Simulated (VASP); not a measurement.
# SnTe (F-43m) in VASP: notebook, part 2 of 2

VASP 6.6.1. The steps go on from the part before.

### 3 Single point, r2SCAN

The input, POSCAR:

```
SnTe
1.0
    0.0000000000      3.5839840137      3.5839840137
    3.5839840137      0.0000000000      3.5839840137
    3.5839840137      3.5839840137      0.0000000000
Sn Te
1 1
Direct
    0.0000000000      0.0000000000      0.0000000000
    0.2500000000      0.2500000000      0.2500000000
```

The input, INCAR.step1:

```
SYSTEM = SnTe
PREC = Accurate
ENCUT = 520
ISMEAR = 1
SIGMA = 0.05
LREAL = .FALSE.
LASPH = .TRUE.
NELM = 60
NBANDS = 17
GGA = PE
ALGO = Normal
EDIFF = 1E-4
LWAVE = .TRUE.
LCHARG = .FALSE.
```

The input, INCAR.step2:

```
SYSTEM = SnTe
PREC = Accurate
ENCUT = 520
EDIFF = 1E-7
ISMEAR = 1
SIGMA = 0.05
LREAL = .FALSE.
LASPH = .TRUE.
NELM = 60
ALGO = Normal
ISIF = 2
LWAVE = .FALSE.
LCHARG = .FALSE.
METAGGA = R2SCAN
LMIXTAU = .TRUE.
NBANDS = 17
ISTART = 1
```

The input, KPOINTS:

```
regular mesh
0
G
  4 4 4
  0 0 0
```

Potentials or basis: VASP PAW PBE potentials, release 64 (Sn_d, Te).

Command:

```
> cat potpaw_PBE.64/Sn_d/POTCAR potpaw_PBE.64/Te/POTCAR > POTCAR
> cp INCAR.step1 INCAR
> mpirun -np 1 vasp_std > vasp.out
> cp INCAR.step2 INCAR
> mpirun -np 1 vasp_std > vasp.out
```

OUTCAR:

```text
SYSTEM = SnTe
   PREC = Accurate
   ENCUT = 520
   EDIFF = 1E-7
   ISMEAR = 1
   LREAL = .FALSE.
   LASPH = .TRUE.
   NELM = 60
   ISIF = 2
   METAGGA = R2SCAN
   ISTART = 1

 ion  position               nearest neighbor table
   1  0.000  0.000  0.000-   2 3.10   2 3.10   2 3.10   2 3.10
   2  0.250  0.250  0.250-   1 3.10   1 3.10   1 3.10   1 3.10

  LATTYP: Found a face centered cubic cell.
 ALAT       =     7.1679680274

  Lattice vectors:

 A1 = (   0.0000000000,   3.5839840137,   3.5839840137)
 A2 = (   3.5839840137,   0.0000000000,   3.5839840137)
 A3 = (   3.5839840137,   3.5839840137,   0.0000000000)

Analysis of symmetry for initial positions (statically):
=====================================================================
 Subroutine PRICEL returns:
 Original cell was already a primitive cell.

 Routine SETGRP: Setting up the symmetry group for a
 face centered cubic supercell.

 Subroutine GETGRP returns: Found 24 space group operations
 (whereof 24 operations were pure point group operations)
 out of a pool of 48 trial point group operations.

The static configuration has the point symmetry T_d .

Analysis of symmetry for dynamics (positions and initial velocities):
=====================================================================
 Subroutine PRICEL returns:
 Original cell was already a primitive cell.

 Routine SETGRP: Setting up the symmetry group for a
 face centered cubic supercell.

 Subroutine GETGRP returns: Found 24 space group operations
 (whereof 24 operations were pure point group operations)
 out of a pool of 48 trial point group operations.

The dynamic configuration has the point symmetry T_d .

 Subroutine INISYM returns: Found 24 space group operations
 (whereof 24 operations are pure point group operations),
 and found     1 'primitive' translations

[... 94 lines left out ...]
   IALGO  =     38    algorithm
   IMIX   =      4    mixing-type and parameters
     AMIX     =   0.40;   BMIX     =  1.00
     AMIX_MAG =   1.60;   BMIX_MAG =  1.00
  volume/ion in A,a.u.               =      46.04       310.67
  Fermi-wavevector in a.u.,A,eV,Ry     =   0.984107  1.859692 13.176774  0.968466
  Thomas-Fermi vector in A             =   2.115314
   LORBIT       =      0    0 simple, 1 ext, 2 COOP (PROOUT), +10 PAW based schemes
   METAGGA = R2SCAN    functional components
   LHFCALC =     F    Hartree Fock is set to
   AEXX    =    0.0000 exact exchange contribution
   IVDW    =     0    specifies the selected vdW correction
   LEPSILON=     F    determine dielectric tensor
   LRPA    =     F    only Hartree local field effects (RPA)
 non-spin polarized calculation
 Methfessel and Paxton  Order N= 1 SIGMA  =   0.05
  energy-cutoff  :      520.00
  volume of cell :       92.07
 maximum number of plane-waves:      2493
 NGX is ok and might be reduce to    40
   NGX = 19   NGY = 19   NGZ = 19

 number of electron      20.0000005 magnetization

 Free energy of the ion-electron system (eV)
  ---------------------------------------------------
  ext. energy  EPLUGINS =         0.00000000
  ---------------------------------------------------
  free energy    TOTEN  =       -50.07843636 eV

  energy without entropy =      -50.07886344  energy(sigma->0) =      -50.07857872

 E-fermi :   3.3792     XC(G=0):  -8.0519

 val. band max:        3.3367767051   @ k =  -0.2500   0.5000   0.2500
 cond. band min:       3.4218154014   @ k =   0.5000   0.5000   0.0000
 fundamental gap:      0.0850386964
 Fermi energy:         3.3791522222

 k-point     1 :       0.0000    0.0000    0.0000
  band No.  band energies     occupation
      1     -19.2678      2.00000
      2     -19.2678      2.00000
      3     -19.2678      2.00000
      4     -19.2530      2.00000
      5     -19.2530      2.00000
      6      -8.9049      2.00000
[... 137 lines left out ...]
      4     -19.2535      2.00000
      5     -19.2525      2.00000
      6      -8.0324      2.00000
[... 9 lines left out ...]
     16      11.5704      0.00000
     17      11.6500      0.00000

------------------------ aborting loop because EDIFF is reached ----------------------------------------

  FORCE on cell =-STRESS in cart. coord.  units (eV):
  Direction    XX          YY          ZZ          XY          YZ          ZX
  --------------------------------------------------------------------------------------
  -------------------------------------------------------------------------------------
  Total       -0.0667629     -0.0667629     -0.0667629     -0.0000000      0.0000000      0.0000000
  in kB       -1.1617636     -1.1617636     -1.1617636     -0.0000000      0.0000000      0.0000000
  external PRESSURE =      -1.1617636 kB  Pullay stress =       0.0000000 kB

 VOLUME and BASIS-vectors are now :
 -----------------------------------------------------------------------------
  energy-cutoff  :      520.00
  volume of cell :       92.07
      direct lattice vectors                 reciprocal lattice vectors
     0.000000000  3.583984014  3.583984014    -0.139509551  0.139509551  0.139509551
     3.583984014  0.000000000  3.583984014     0.139509551 -0.139509551  0.139509551
     3.583984014  3.583984014  0.000000000     0.139509551  0.139509551 -0.139509551

 POSITION                                       TOTAL-FORCE (eV/Angst)
 -----------------------------------------------------------------------------------
      0.00000      0.00000      0.00000        -0.000000     -0.000000     -0.000000
      1.79199      1.79199      1.79199         0.000000      0.000000      0.000000
 -----------------------------------------------------------------------------------
    total drift:                                0.000002      0.000002      0.000002

  FREE ENERGIE OF THE ION-ELECTRON SYSTEM (eV)
  ---------------------------------------------------
  free  energy   TOTEN  =       -50.0784363648 eV

  energy  without entropy=      -50.0788634406  energy(sigma->0) =      -50.07857872
```

OUTCAR.step1:

```text
SYSTEM = SnTe
   PREC = Accurate
   ENCUT = 520
   ISMEAR = 1
   LREAL = .FALSE.
   LASPH = .TRUE.
[... 363 lines left out ...]
      0.00000      0.00000      0.00000         0.000000      0.000000      0.000000
      1.79199      1.79199      1.79199        -0.000000     -0.000000     -0.000000
 -----------------------------------------------------------------------------------
    total drift:                               -0.000000     -0.000000     -0.000000

  FREE ENERGIE OF THE ION-ELECTRON SYSTEM (eV)
  ---------------------------------------------------
  free  energy   TOTEN  =        -7.0724581624 eV

  energy  without entropy=       -7.0711742667  energy(sigma->0) =       -7.07203020
```

It used 140 s of CPU time on 1 thread of AMD EPYC 7R13 Processor (Zen 3) (shared host).

Results:

```
Free energy            : -50.0784 eV
Pressure               : -0.1 GPa
Band gap on the k mesh : 0.09 eV (least direct gap 0.87 eV)
```

Caveat: the PAW data sets were made with another functional, which shifts forces and pressure a little; spin-orbit coupling is left out, which moves the levels of the heavy elements. A k mesh can miss the band edges.

### 4 Single point, r2SCAN

POSCAR is that of step 3.

The input, INCAR.step1:

```
SYSTEM = SnTe
ALGO = Normal
EDIFF = 1E-4
ENCUT = 520
GGA = PE
ISMEAR = -5
LASPH = .True.
LCHARG = .False.
LREAL = .False.
LWAVE = .True.
NBANDS = 17
NELM = 80
PREC = Accurate
SIGMA = 0.1
```

The input, INCAR.step2:

```
SYSTEM = SnTe
ALGO = Normal
EDIFF = 1E-7
ENCUT = 520
ISIF = 2
ISMEAR = -5
ISTART = 1
LASPH = .True.
LCHARG = .False.
LMIXTAU = .True.
LREAL = .False.
LWAVE = .False.
METAGGA = R2SCAN
NBANDS = 17
NELM = 80
PREC = Accurate
SIGMA = 0.1
```

The input, KPOINTS:

```
k-points
0
Gamma
  4 4 4
  0 0 0
```

Command:

```
> cat potpaw_PBE.64/Sn_d/POTCAR potpaw_PBE.64/Te/POTCAR > POTCAR
> cp INCAR.step1 INCAR
> mpirun -np 1 vasp_std > vasp.out
> cp INCAR.step2 INCAR
> mpirun -np 1 vasp_std > vasp.out
```

It used 130 s of CPU time on 1 thread of AMD EPYC 7R13 Processor (Zen 3), on a shared host.

The run converged. Its results:

```yaml
Free_energy: -50.0788 eV
Pressure: -0.1 GPa
```

Levels at points of the mesh, in eV from the Fermi level:
```tsv
k point	band 6	band 7	band 8	band 9	band 10	band 11	band 12	band 13	band 14	band 15
(0.00, 0.00, 0.00)	-12.33	-5.30	-2.33	-2.33	-2.33	0.92	0.92	0.92	4.14	6.65
(0.50, 0.00, 0.00)	-11.71	-7.49	-2.89	-2.89	-2.27	1.78	1.78	3.56	5.74	6.46
(0.50, 0.50, 0.00)	-11.46	-7.89	-3.59	-3.59	-0.87	0.00	4.06	4.06	5.60	6.59
```

Caveat: the k points lie up to 0.38 Å⁻¹ apart; the PAW data sets were made with another functional, which shifts forces and pressure a little; spin-orbit coupling is left out, which moves the levels of the heavy elements; tetrahedron occupations give inexact forces and stress in metals.

### 5 Overview

```csv
smearing,gap on the mesh (eV),pressure (GPa)
gaussian 0.001 eV,0.09,-0.1
methfessel-paxton 0.05 eV,0.09,-0.1
tetrahedron,-,-0.1
```

Alike in all rows: task single point; level r2SCAN; potentials or basis VASP PAW PBE potentials, release 64 (Sn_d, Te); no spin polarisation; cell as given; k mesh 4 × 4 × 4; cutoff (eV) 520.

Caveats: some runs use coarse meshes; the PAW data sets were made with another functional, which shifts forces and pressure a little; spin-orbit coupling is left out, which moves the levels of the heavy elements; tetrahedron occupations give inexact forces and stress in metals (at least some runs).

Absolute energies hang on the potentials; compare differences alone.
